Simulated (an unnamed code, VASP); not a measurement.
**SiGe: VASP beside the unnamed code**

The input POSCAR:

```
SiGe
1.0
    4.1218011386      0.0000000000      0.0000000000
   -2.0609005693      3.5695844954      0.0000000000
    0.0000000000      0.0000000000      5.7883979793
Si Ge
2 2
Direct
    0.6666666667      0.3333333333      0.8746070000
    0.3333333333      0.6666666667      0.3746070000
    0.6666666667      0.3333333333      0.5003920000
    0.3333333333      0.6666666667      0.0003920000
```

Contents of INCAR.step1:

```
PREC = Accurate ; ENCUT = 520
ISMEAR = 0 ; SIGMA = 0.05
LREAL = F ; LASPH = T
NELM = 100 ; NBANDS = 26
GGA = PE ; ALGO = Normal
EDIFF = 1E-4 ; LWAVE = T
LCHARG = F
```

The input INCAR.step2:

```
PREC = Accurate ; ENCUT = 520
EDIFF = 1E-6 ; ISMEAR = 0
SIGMA = 0.05 ; LREAL = F
LASPH = T ; NELM = 100
ALGO = Normal ; ISIF = 2
LWAVE = F ; LCHARG = F
METAGGA = R2SCAN ; LMIXTAU = T
NBANDS = 26 ; ISTART = 1
```

Contents of KPOINTS:

```
Automatic mesh
0
Gamma
  12 12 6
```

Input for the unnamed code:

```yaml
crystal:
  lattice:
    - [4.1218011386, 0.0, 0.0]
    - [-2.0609005693, 3.5695844954, 0.0]
    - [0.0, 0.0, 5.7883979793]
  atoms:
    - { symbol: Si, position: [0.6666666667, 0.3333333333, 0.874607] }
    - { symbol: Si, position: [0.3333333333, 0.6666666667, 0.374607] }
    - { symbol: Ge, position: [0.6666666667, 0.3333333333, 0.500392] }
    - { symbol: Ge, position: [0.3333333333, 0.6666666667, 0.000392] }
basis:
  ecutwfc: 500
kpoints:
  mp_grid: { grid: [12, 12, 6] }
hamiltonian:
  xc: r2scan
scf:
  occupations: { method: gaussian, width: 0.05 }
output:
  forces: true
  stress: true
  eigenvalues: true
  write_density: true
  write_potential: true
  elf: true
  volumetric_format: npy
```

Alike in both runs: task single point; functional r2SCAN; k mesh 12 × 12 × 6; occupations gaussian, width 0.05 eV; no spin polarisation.

```csv
,VASP,unnamed code
version,VASP 6.6.1,unnamed code
potentials or method,"VASP PAW PBE potentials, release 64 (Si, Ge_d)","scalar-relativistic, plane waves, PAW"
plane-wave cutoff (eV),520,500
valence electrons in the cell,36,36
```

VASP gave:

| Property | Result |
| --- | --- |
| gap on the k mesh at the Fermi level (eV) | none |
| pressure (GPa) | 4.4 |
| traceless stress, the component that is largest in VASP (GPa) | 28.74 |
| rms of the force components (eV/Å) | 1.520 |

Problem. Which values does the unnamed code return?

Solution. gap on the k mesh at the Fermi level (eV): none; pressure (GPa): 4.4; traceless stress, the component that is largest in VASP (GPa): 28.77; rms of the force components (eV/Å): 1.523.

VASP's potentials were made for PBE, not for r2SCAN. Atom by atom the forces differ by 0.003 eV/Å (rms over components). A gap of «none» marks a metal or a gap that the smearing closes.

How long it took:

- unnamed code: 66 s of wall time on 1 thread of an Intel Xeon at 2.5 GHz (Skylake/Cascade Lake), started by `dft run input.yaml --threads 1 --pin off --max-ram 2560MiB --backend cpu --events-out ev --progress --plain --runs-dir out`.

Each run was timed once on a shared host, so it is rough. A time includes anything else that the run computed. The unnamed code was a development build.
